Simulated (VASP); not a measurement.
# Cs2ZnBiC6 (Fm-3m) in VASP: single point with PBEsol

Aim: the single point of Cs2ZnBiC6 with PBEsol.

Program: VASP 6.6.1. These are calculated values, not measurements. Logs are shortened: lines on timing, memory, paths and dates and some standing lists are left out, and cuts for length are marked.

### 1 The cell of the first run

The structure is cubic, space group Fm-3m (No. 225). The conventional cell has a = 9.083 Å, b = 9.083 Å, c = 9.083 Å, α = 90.00°, β = 90.00°, γ = 90.00°. Bi (site symmetry m-3m) has 6 C at 2.28 Å within 3.0 Å. Zn (site symmetry m-3m) has 6 C at 2.27 Å within 3.0 Å. Cs (site symmetry -43m) has 12 C at 3.21 Å and 4 Bi at 3.93 Å and 4 Zn at 3.93 Å within 4.2 Å. Within 3.0 Å of C (site symmetry 4mm) lie 1 Zn at 2.27 Å and 1 Bi at 2.28 Å.

### 2 Single point, PBEsol

Contents of INCAR:

```
PREC = Accurate
ENCUT = 600
EDIFF = 1E-6
ISMEAR = -1
SIGMA = 0.068
LREAL = False
LASPH = True
NELM = 120
ALGO = Normal
ISIF = 2
LWAVE = False
LCHARG = False
GGA = PS
NBANDS = 46
GGA_COMPAT = False
```

Contents of KPOINTS:

```
Automatic mesh
0
Gamma
  7 7 7
```

Contents of POSCAR:

```
Cs2ZnBiC6
1.0
    0.0000000000      4.5414470000      4.5414470000
    4.5414470000      0.0000000000      4.5414470000
    4.5414470000      4.5414470000      0.0000000000
Bi Zn Cs C
1 1 2 6
Direct
    0.0000000000      0.0000000000      0.0000000000
    0.5000000000      0.5000000000      0.5000000000
    0.2500000000      0.2500000000      0.2500000000
    0.7500000000      0.7500000000      0.7500000000
    0.2505500000      0.7494500000      0.2505500000
    0.2505500000      0.7494500000      0.7494500000
    0.7494500000      0.2505500000      0.7494500000
    0.7494500000      0.2505500000      0.2505500000
    0.2505500000      0.2505500000      0.7494500000
    0.7494500000      0.7494500000      0.2505500000
```

Potentials or basis: VASP PAW PBE potentials, release 64 (Bi_d, Zn, Cs_sv, C).

On the command line:

```console
$ cat potpaw_PBE.64/Bi_d/POTCAR potpaw_PBE.64/Zn/POTCAR potpaw_PBE.64/Cs_sv/POTCAR potpaw_PBE.64/C/POTCAR > POTCAR
$ mpirun -np 1 vasp_std > vasp.out
```

OUTCAR:

```text
PREC = Accurate
   ENCUT = 600
   EDIFF = 1E-6
   ISMEAR = -1
   LREAL = False
   LASPH = True
   NELM = 120
   ISIF = 2
   GGA = PS

 ion  position               nearest neighbor table
   1  0.000  0.000  0.000-   5 2.28   6 2.28   7 2.28   8 2.28   9 2.28  10 2.28
   2  0.500  0.500  0.500-   5 2.27   6 2.27   7 2.27   8 2.27   9 2.27  10 2.27
   3  0.250  0.250  0.250-
   4  0.750  0.750  0.750-
   5  0.251  0.749  0.251-   2 2.27   1 2.28
   6  0.251  0.749  0.749-   2 2.27   1 2.28
   7  0.749  0.251  0.749-   2 2.27   1 2.28
   8  0.749  0.251  0.251-   2 2.27   1 2.28
   9  0.251  0.251  0.749-   2 2.27   1 2.28
  10  0.749  0.749  0.251-   2 2.27   1 2.28

  LATTYP: Found a face centered cubic cell.
 ALAT       =     9.0828940000

  Lattice vectors:

 A1 = (   0.0000000000,   4.5414470000,   4.5414470000)
 A2 = (   4.5414470000,   0.0000000000,   4.5414470000)
 A3 = (   4.5414470000,   4.5414470000,   0.0000000000)

Analysis of symmetry for initial positions (statically):
=====================================================================
 Subroutine PRICEL returns:
 Original cell was already a primitive cell.

 Routine SETGRP: Setting up the symmetry group for a
 face centered cubic supercell.

 Subroutine GETGRP returns: Found 48 space group operations
 (whereof 48 operations were pure point group operations)
 out of a pool of 48 trial point group operations.

The static configuration has the point symmetry O_h .

Analysis of symmetry for dynamics (positions and initial velocities):
=====================================================================
 Subroutine PRICEL returns:
 Original cell was already a primitive cell.

 Routine SETGRP: Setting up the symmetry group for a
 face centered cubic supercell.

 Subroutine GETGRP returns: Found 48 space group operations
 (whereof 48 operations were pure point group operations)
 out of a pool of 48 trial point group operations.

The dynamic configuration has the point symmetry O_h .

 Subroutine INISYM returns: Found 48 space group operations
 (whereof 48 operations are pure point group operations),
 and found     1 'primitive' translations

----------------------------------------------------------------------------------------

                                     Primitive cell

  volume of cell :     187.3323

  direct lattice vectors                    reciprocal lattice vectors
     0.000000000  4.541447000  4.541447000    -0.110097068  0.110097068  0.110097068
     4.541447000  0.000000000  4.541447000     0.110097068 -0.110097068  0.110097068
     4.541447000  4.541447000  0.000000000     0.110097068  0.110097068 -0.110097068

  length of vectors
     6.422575940  6.422575940  6.422575940     0.190693716  0.190693716  0.190693716

  position of ions in fractional coordinates (direct lattice)
     0.000000000  0.000000000  0.000000000
     0.500000000  0.500000000  0.500000000
     0.250000000  0.250000000  0.250000000
     0.750000000  0.750000000  0.750000000
     0.250550000  0.749450000  0.250550000
     0.250550000  0.749450000  0.749450000
     0.749450000  0.250550000  0.749450000
     0.749450000  0.250550000  0.250550000
     0.250550000  0.250550000  0.749450000
     0.749450000  0.749450000  0.250550000

  ion indices of the primitive-cell ions
   primitive index   ion index
                 1           1
                 2           2
                 3           3
                 4           4
                 5           5
                 6           6
                 7           7
                 8           8
                 9           9
                10          10

----------------------------------------------------------------------------------------

 KPOINTS: Automatic mesh

Automatic generation of k-mesh.
 Grid dimensions read from file:
 generate k-points for:    7    7    7

 Generating k-lattice:

  Cartesian coordinates                     Fractional coordinates (reciprocal lattice)
    -0.015728153  0.015728153  0.015728153     0.142857143  0.000000000  0.000000000
     0.015728153 -0.015728153  0.015728153     0.000000000  0.142857143  0.000000000
     0.015728153  0.015728153 -0.015728153     0.000000000  0.000000000  0.142857143

  Length of vectors
     0.027241959  0.027241959  0.027241959

  Shift w.r.t. Gamma in fractional coordinates (k-lattice)
     0.000000000  0.000000000  0.000000000

 Subroutine IBZKPT returns following result:
 ===========================================

 Found     20 irreducible k-points:

 Following reciprocal coordinates:
            Coordinates               Weight
  0.000000  0.000000  0.000000      1.000000
  0.142857  0.000000  0.000000      8.000000
  0.285714  0.000000  0.000000      8.000000
  0.428571  0.000000  0.000000      8.000000
  0.142857  0.142857  0.000000      6.000000
  0.285714  0.142857  0.000000     24.000000
[... 12 lines left out ...]
 -0.428571  0.428571  0.142857     24.000000
 -0.285714  0.428571  0.142857     24.000000
   k-points           NKPTS =     20   k-points in BZ     NKDIM =     20   number of bands    NBANDS=     46
   number of dos      NEDOS =    301   number of ions     NIONS =     10
   total plane-waves  NPLWV = 157464
   dimension x,y,z NGX =    54 NGY =   54 NGZ =   54
   dimension x,y,z NGXF=   108 NGYF=  108 NGZF=  108
   ions per type =               1   1   2   6
   NGX,Y,Z   is equivalent  to a cutoff of  13.98, 13.98, 13.98 a.u.
   NGXF,Y,Z  is equivalent  to a cutoff of  27.96, 27.96, 27.96 a.u.
 SYSTEM =  unknown system
   PREC   = accura    normal or accurate (medium, high low for compatibility)
   ISTART =      0    job   : 0-new  1-cont  2-samecut
   ICHARG =      2    charge: 1-file 2-atom 10-const
   ISPIN  =      1    spin polarized calculation?
   LNONCOLLINEAR =      F non collinear calculations
   LSORBIT =      F    spin-orbit coupling
   LASPH  =      T    aspherical Exc in radial PAW
   ENCUT  =  600.0 eV  44.10 Ry    6.64 a.u.  12.83 12.83 12.83*2*pi/ulx,y,z
   NELM   =    120;   NELMIN=  2; NELMDL= -5     # of ELM steps
   EDIFF  = 0.1E-05   stopping-criterion for ELM
   LREAL  =      F    real-space projection
   EDIFFG = 0.1E-04   stopping-criterion for IOM
   NSW    =      0    number of steps for IOM
   IBRION =     -1    ionic relax: 0-MD 1-quasi-New 2-CG
   NFREE  =      0    steps in history (QN), initial steepest desc. (CG)
   ISIF   =      2    stress and relaxation
   ISYM   =      2    0-nonsym 1-usesym 2-fastsym
   POTIM  = 0.5000    time-step for ionic-motion
   TEBEG  =    0.0;   TEEND  =   0.0 temperature during run
   PSTRESS=    0.0 pullay stress
   NELECT =      69.0000    total number of electrons
   NUPDOWN=      -1.0000    fix difference up-down
   EMIN   =  10.00;   EMAX   =-10.00  energy-range for DOS
   EFERMI =   0.00;   METHOD = LEGACY
   ISMEAR =    -1;   SIGMA  =   0.07  broadening in eV -4-tet -1-fermi 0-gaus
   EFERMI_NEDOS =   21; number of points for ismear=-14 and -15
   IALGO  =     38    algorithm
   IMIX   =      4    mixing-type and parameters
     AMIX     =   0.40;   BMIX     =  1.00
     AMIX_MAG =   1.60;   BMIX_MAG =  1.00
  volume/ion in A,a.u.               =      18.73       126.42
  Fermi-wavevector in a.u.,A,eV,Ry     =   1.173510  2.217613 18.736946  1.377127
  Thomas-Fermi vector in A             =   2.309922
   LORBIT       =      0    0 simple, 1 ext, 2 COOP (PROOUT), +10 PAW based schemes
   GGA     = PS    functional components
   LHFCALC =     F    Hartree Fock is set to
   AEXX    =    0.0000 exact exchange contribution
   IVDW    =     0    specifies the selected vdW correction
   LEPSILON=     F    determine dielectric tensor
   LRPA    =     F    only Hartree local field effects (RPA)
 non-spin polarized calculation
  energy-cutoff  :      600.00
  volume of cell :      187.33
 maximum number of plane-waves:      6279
 NGX is ok and might be reduce to    54

 number of electron      68.9999993 magnetization

 Free energy of the ion-electron system (eV)
  ---------------------------------------------------
  ext. energy  EPLUGINS =         0.00000000
  ---------------------------------------------------
  free energy    TOTEN  =       -35.99062978 eV

  energy without entropy =      -35.84712812  energy(sigma->0) =      -35.91887895

 E-fermi :   2.6563     XC(G=0): -10.1373

 val. band max:        2.6440305005   @ k =   0.2857   0.1429   0.0000
 cond. band min:       2.6741966220   @ k =  -0.2857   0.4286   0.1429
 fundamental gap:      0.0301661215
 Fermi energy:         2.6563020545

 k-point     1 :       0.0000    0.0000    0.0000
  band No.  band energies     occupation
      1     -20.0344      2.00000
      2     -20.0344      2.00000
      3     -19.8402      2.00000
      4     -19.8402      2.00000
      5     -19.8402      2.00000
      6     -17.3064      2.00000
[... 38 lines left out ...]
     45       8.0050      0.00000
     46       8.6936      0.00000

 k-point     2 :       0.1429    0.0000    0.0000
  band No.  band energies     occupation
      1     -20.0344      2.00000
      2     -20.0344      2.00000
      3     -19.8403      2.00000
      4     -19.8402      2.00000
      5     -19.8402      2.00000
      6     -17.2986      2.00000
[... 38 lines left out ...]
     45       8.2481      0.00000
     46       8.6349      0.00000

 k-point     3 :       0.2857    0.0000    0.0000
  band No.  band energies     occupation
      1     -20.0345      2.00000
      2     -20.0345      2.00000
      3     -19.8406      2.00000
      4     -19.8401      2.00000
      5     -19.8401      2.00000
      6     -17.2773      2.00000
[... 822 lines left out ...]
     45       9.9778      0.00000
     46      10.0663      0.00000

 k-point    20 :      -0.2857    0.4286    0.1429
  band No.  band energies     occupation
      1     -20.0346      2.00000
      2     -20.0344      2.00000
      3     -19.8407      2.00000
      4     -19.8405      2.00000
      5     -19.8400      2.00000
      6     -17.2336      2.00000
[... 38 lines left out ...]
     45      10.2034      0.00000
     46      10.2103      0.00000

------------------------ aborting loop because EDIFF is reached ----------------------------------------

  FORCE on cell =-STRESS in cart. coord.  units (eV):
  Direction    XX          YY          ZZ          XY          YZ          ZX
  --------------------------------------------------------------------------------------
  -------------------------------------------------------------------------------------
  Total       -1.9085706     -1.9085706     -1.9085706     -0.0000000     -0.0000000     -0.0000000
  in kB      -16.3232284    -16.3232284    -16.3232284     -0.0000000     -0.0000000     -0.0000000
  external PRESSURE =     -16.3232284 kB  Pullay stress =       0.0000000 kB

 VOLUME and BASIS-vectors are now :
 -----------------------------------------------------------------------------
  energy-cutoff  :      600.00
  volume of cell :      187.33
      direct lattice vectors                 reciprocal lattice vectors
     0.000000000  4.541447000  4.541447000    -0.110097068  0.110097068  0.110097068
     4.541447000  0.000000000  4.541447000     0.110097068 -0.110097068  0.110097068
     4.541447000  4.541447000  0.000000000     0.110097068  0.110097068 -0.110097068

 POSITION                                       TOTAL-FORCE (eV/Angst)
 -----------------------------------------------------------------------------------
      0.00000      0.00000      0.00000         0.000000      0.000000     -0.000000
      4.54145      4.54145      4.54145         0.000000      0.000000     -0.000000
      2.27072      2.27072      2.27072        -0.000000      0.000000     -0.000000
      6.81217      6.81217      6.81217         0.000000      0.000000     -0.000000
      4.54145      2.27572      4.54145         0.000000      1.354991     -0.000000
      6.80717      4.54145      4.54145        -1.354991      0.000000     -0.000000
      4.54145      6.80717      4.54145         0.000000     -1.354991     -0.000000
      2.27572      4.54145      4.54145         1.354991      0.000000     -0.000000
      4.54145      4.54145      2.27572         0.000000      0.000000      1.354991
      4.54145      4.54145      6.80717         0.000000      0.000000     -1.354991
 -----------------------------------------------------------------------------------
    total drift:                                0.000000      0.000000      0.000000

  FREE ENERGIE OF THE ION-ELECTRON SYSTEM (eV)
  ---------------------------------------------------
  free  energy   TOTEN  =       -35.9906297808 eV

  energy  without entropy=      -35.8471281159  energy(sigma->0) =      -35.91887895
```

It took 11 min on 1 thread of AMD EPYC 7R13, shared host; peak memory 0.49 GiB.

Results:

```yaml
Free_energy: -35.9906 eV
Pressure: -1.6 GPa
Largest_force: 1.355 eV/Å
Band_gap_on_the_k_mesh: zero (an odd number of electrons rules out a gap without spin polarisation)
```

Forces on the atoms (eV/Å):
```
Bi   0.000  0.000  0.000
Zn   0.000  0.000  0.000
Cs   0.000  0.000  0.000
Cs   0.000  0.000  0.000
C    0.000  1.355  0.000
C   -1.355  0.000  0.000
C    0.000 -1.355  0.000
C    1.355  0.000  0.000
C    0.000  0.000  1.355
C    0.000  0.000 -1.355
```

Caveat: the PAW data sets were made with another functional, which shifts forces and pressure a little; spin-orbit coupling is left out, which moves the levels of the heavy elements; an odd number of electrons without spin polarisation forces a metal; a magnetic or distorted state may lie lower.

The gap in the log of VASP goes by the Fermi energy; the results here count the filled bands.